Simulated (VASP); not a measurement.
# Hf (Im-3m) in VASP: further runs, part 2 of 2

VASP 6.6.1. The steps go on from the part before.

## (3) Single point, PBEsol

This run uses another cell than the first one, of 21.27 Å³/atom, 1.134 times its volume.

File INCAR:

```
PREC = Accurate
ENCUT = 520
EDIFF = 1E-7
ISMEAR = 0
SIGMA = 0.1
LREAL = False
LASPH = True
NELM = 60
ALGO = Fast
ISIF = 2
LWAVE = False
LCHARG = True
GGA = PS
LELF = True
LVHAR = True
NBANDS = 11
```

File KPOINTS:

```
regular mesh
0
Gamma
  16 16 16
```

File POSCAR:

```
Hf
1.0
   -1.7453348715      1.7453348715      1.7453348715
    1.7453348715     -1.7453348715      1.7453348715
    1.7453348715      1.7453348715     -1.7453348715
Hf
1
Direct
    0.0000000000      0.0000000000      0.0000000000
```

Potentials or basis: VASP PAW PBE potentials, release 64 (Hf_pv).

On the command line:

```
> cat potpaw_PBE.64/Hf_pv/POTCAR > POTCAR
> mpirun -np 1 vasp_std > vasp.out
```

OUTCAR:

```text
PREC = Accurate
   ENCUT = 520
   EDIFF = 1E-7
   ISMEAR = 0
   LREAL = False
   LASPH = True
   NELM = 60
   ISIF = 2
   GGA = PS

 ion  position               nearest neighbor table
   1  0.000  0.000  0.000-

  LATTYP: Found a body centered cubic cell.
 ALAT       =     3.4906697430

  Lattice vectors:

 A1 = (  -1.7453348715,   1.7453348715,   1.7453348715)
 A2 = (   1.7453348715,  -1.7453348715,   1.7453348715)
 A3 = (   1.7453348715,   1.7453348715,  -1.7453348715)

Analysis of symmetry for initial positions (statically):
=====================================================================
 Subroutine PRICEL returns:
 Original cell was already a primitive cell.

 Routine SETGRP: Setting up the symmetry group for a
 body centered cubic supercell.

 Subroutine GETGRP returns: Found 48 space group operations
[... 9 lines left out ...]

 Routine SETGRP: Setting up the symmetry group for a
 body centered cubic supercell.

 Subroutine GETGRP returns: Found 48 space group operations
[... 11 lines left out ...]
                                     Primitive cell

  volume of cell :      21.2665

  direct lattice vectors                    reciprocal lattice vectors
[... 136 lines left out ...]
 E-fermi :   4.7589     XC(G=0): -11.6240

 val. band max:        4.7519068760   @ k =   0.3125   0.1875   0.1250
 cond. band min:       4.7638660027   @ k =   0.5000   0.5000   0.1250
 fundamental gap:      0.0119591267
 Fermi energy:         4.7588868811

 k-point     1 :       0.0000    0.0000    0.0000
  band No.  band energies     occupation
      1     -24.8229      2.00000
      2     -24.8229      2.00000
      3     -24.8229      2.00000
      4      -2.4459      2.00000
      5       6.3072      0.00000
      6       6.3072      0.00000
      7       6.3072      0.00000
      8       9.2515      0.00000
      9       9.2515      0.00000
     10      18.3249      0.00000
     11      18.3249      0.00000
[... 309 lines left out ...]
 k-point    24 :       0.2500    0.1875   -0.0000
  band No.  band energies     occupation
      1     -25.5898      2.00000
      2     -25.1391      2.00000
      3     -24.9067      2.00000
      4       1.5593      2.00000
      5       4.2442      2.00000
      6       4.7850      0.71156
      7       8.6382      0.00000
      8      10.0502      0.00000
      9      11.5856      0.00000
     10      16.3492      0.00000
     11      18.9437      0.00000

 [... further k-points ...]
[... 5 lines left out ...]
  --------------------------------------------------------------------------------------
  -------------------------------------------------------------------------------------
  Total       -0.0350463     -0.0350463     -0.0350463     -0.0000000     -0.0000000      0.0000000
  in kB       -2.6403175     -2.6403175     -2.6403175     -0.0000000     -0.0000000      0.0000000
  external PRESSURE =      -2.6403175 kB  Pullay stress =       0.0000000 kB

 VOLUME and BASIS-vectors are now :
 -----------------------------------------------------------------------------
  energy-cutoff  :      520.00
  volume of cell :       21.27
      direct lattice vectors                 reciprocal lattice vectors
    -1.745334872  1.745334872  1.745334872     0.000000000  0.286477975  0.286477975
     1.745334872 -1.745334872  1.745334872     0.286477975  0.000000000  0.286477975
     1.745334872  1.745334872 -1.745334872     0.286477975  0.286477975  0.000000000

 POSITION                                       TOTAL-FORCE (eV/Angst)
 -----------------------------------------------------------------------------------
      0.00000      0.00000      0.00000         0.000000     -0.000000      0.000000
 -----------------------------------------------------------------------------------
    total drift:                                0.000000      0.000000      0.000000

  FREE ENERGIE OF THE ION-ELECTRON SYSTEM (eV)
  ---------------------------------------------------
  free  energy   TOTEN  =       -10.3400140850 eV

  energy  without entropy=      -10.3327612274  energy(sigma->0) =      -10.33638766
```

stdout:

```text
POSCAR found type information on POSCAR Hf
 POSCAR found :  1 types and       1 ions
 scaLAPACK will be used
 -----------------------------------------------------------------------------
|                                                                             |
|                                                                             |
|     You enforced a specific xc type in the INCAR file but a different       |
|     I HOPE YOU KNOW WHAT YOU ARE DOING!                                     |
|                                                                             |
 -----------------------------------------------------------------------------

 LDA part: xc-table for (Slater+PW92), standard interpolation
 POSCAR, INCAR and KPOINTS ok, starting setup
 FFT: planning ... GRIDC
 FFT: planning ... GRID_SOFT
 FFT: planning ... GRID
 WAVECAR not read
 entering main loop
```

Run time: 24 s. Hardware: 1 thread of Intel Xeon Platinum 8259CL at 2.50GHz (Skylake/Cascade Lake), shared host; peak memory 0.16 GiB.

What came out:

| Item | Value |
| --- | --- |
| Free energy | -10.3400 eV |
| Pressure | -0.3 GPa |
| Band gap on the k mesh | zero (band 5 reaches 6.31 eV, above the bottom of band 6 at 3.96 eV) |

Caveat: the PAW data sets were made with another functional, which shifts forces and pressure a little; spin-orbit coupling is left out, which moves the levels of the heavy elements.

## (4) Relaxation of cell and atoms, PBEsol

This run uses another cell than the first one, of 21.35 Å³/atom, 1.138 times its volume.

File INCAR:

```
SYSTEM = Hf
PREC     = Accurate       ! precision mode
ENCUT    = 600            ! plane-wave cutoff, eV
EDIFF    = 1E-6           ! SCF threshold, eV
ISMEAR   = 0              ! smearing method
SIGMA    = 0.1            ! smearing width, eV
LREAL    = .FALSE.        ! projectors in reciprocal space
LASPH    = .TRUE.         ! aspherical terms in the spheres
NELM     = 100            ! most SCF steps
ALGO     = Normal         ! electronic algorithm
ISIF     = 3              ! what is computed and relaxed
LWAVE    = .FALSE.        ! write WAVECAR
LCHARG   = .FALSE.        ! write CHGCAR
GGA      = PS             ! functional
IBRION   = 2              ! ionic algorithm
NSW      = 80             ! ionic steps
EDIFFG   = -0.01          ! ionic threshold
```

File KPOINTS:

```
regular mesh
0
G
  16 16 16
  0 0 0
```

File POSCAR:

```
Hf
1.0
   -1.7475627141      1.7475627141      1.7475627141
    1.7475627141     -1.7475627141      1.7475627141
    1.7475627141      1.7475627141     -1.7475627141
Hf
1
Direct
    0.0000000000      0.0000000000      0.0000000000
```

On the command line:

```
> cat potpaw_PBE.64/Hf_pv/POTCAR > POTCAR
> mpirun -np 1 vasp_std > vasp.out
```

Wall time 20 s (1 thread of Intel Xeon Platinum 8488C (Sapphire Rapids), shared host); peak memory 0.17 GiB.

Results (log left out):

| Item | Value |
| --- | --- |
| Free energy | -10.3402 eV |
| Relaxed volume | 21.22 Å³/atom |
| Relaxed cell | a = 3.021 Å, b = 3.021 Å, c = 3.021 Å, α = 109.47°, β = 109.47°, γ = 109.47° |
| Space group after relaxing (to 0.05 Å) | Im-3m (No. 229) |
| Energy gained by relaxing | 0.3 meV/atom |
| Ionic steps | 3 |
| Pressure after relaxing | 0.0 GPa |
| Band gap on the k mesh | zero (band 5 reaches 6.33 eV, above the bottom of band 6 at 3.97 eV) |

Step by step:
| step | energy change (eV) | largest force (eV/Å) | pressure (GPa) | volume (Å³) |
| --- | --- | --- | --- | --- |
| 1 | 0.0000 | 0.0000 | -0.66 | 21.35 |
| 2 | 0.0000 | 0.0000 | 0.73 | 21.08 |
| 3 | -0.0003 | 0.0000 | 0.00 | 21.22 |

Final structure:
```cif
data_structure
_symmetry_space_group_name_H-M 'P 1'
_symmetry_Int_Tables_number 1
_cell_length_a 3.0206
_cell_length_b 3.0206
_cell_length_c 3.0206
_cell_angle_alpha 109.471
_cell_angle_beta 109.471
_cell_angle_gamma 109.471
_cell_volume 21.22
loop_
_atom_site_label
_atom_site_type_symbol
_atom_site_fract_x
_atom_site_fract_y
_atom_site_fract_z
_atom_site_occupancy
Hf1 Hf 0.00000 0.00000 0.00000 1
```

Levels at points of the mesh, in eV from the Fermi level:
```csv
k point,band 2,band 3,band 4,band 5,band 6,band 7,band 8,band 9
"(0.00, 0.00, 0.00)",-29.57,-29.57,-7.21,1.55,1.55,1.55,4.50,4.50
"(0.50, 0.00, 0.00)",-29.89,-29.58,-3.55,-0.60,1.31,4.35,5.42,8.10
"(0.50, 0.50, 0.50)",-30.26,-30.26,-2.80,-2.80,7.19,7.19,7.19,7.66
```

Caveat: the PAW data sets were made with another functional, which shifts forces and pressure a little; spin-orbit coupling is left out, which moves the levels of the heavy elements.

## (5) Summary

| task | cell | k mesh | cutoff (eV) | gap on the mesh (eV) | pressure (GPa) | relaxed volume (Å³/atom) |
| --- | --- | --- | --- | --- | --- | --- |
| relaxation of cell and atoms | relaxed from a = 2.899 Å, angles 109.5°, 1 atom | 8 × 8 × 8 | 600 | none | 0.1 | 21.25 |
| single point | a = 3.023 Å, angles 109.5°, 1 atom | 16 × 16 × 16 | 520 | none | -0.3 | - |
| relaxation of cell and atoms | relaxed from a = 3.027 Å, angles 109.5°, 1 atom | 16 × 16 × 16 | 600 | none | 0.0 | 21.22 |

Alike in all rows: level PBEsol; potentials or basis VASP PAW PBE potentials, release 64 (Hf_pv); no spin polarisation; smearing gaussian 0.1 eV.

Caveats: the PAW data sets were made with another functional, which shifts forces and pressure a little; spin-orbit coupling is left out, which moves the levels of the heavy elements.

Total energies depend on the potentials used, so only differences within one code and one set of settings carry meaning.
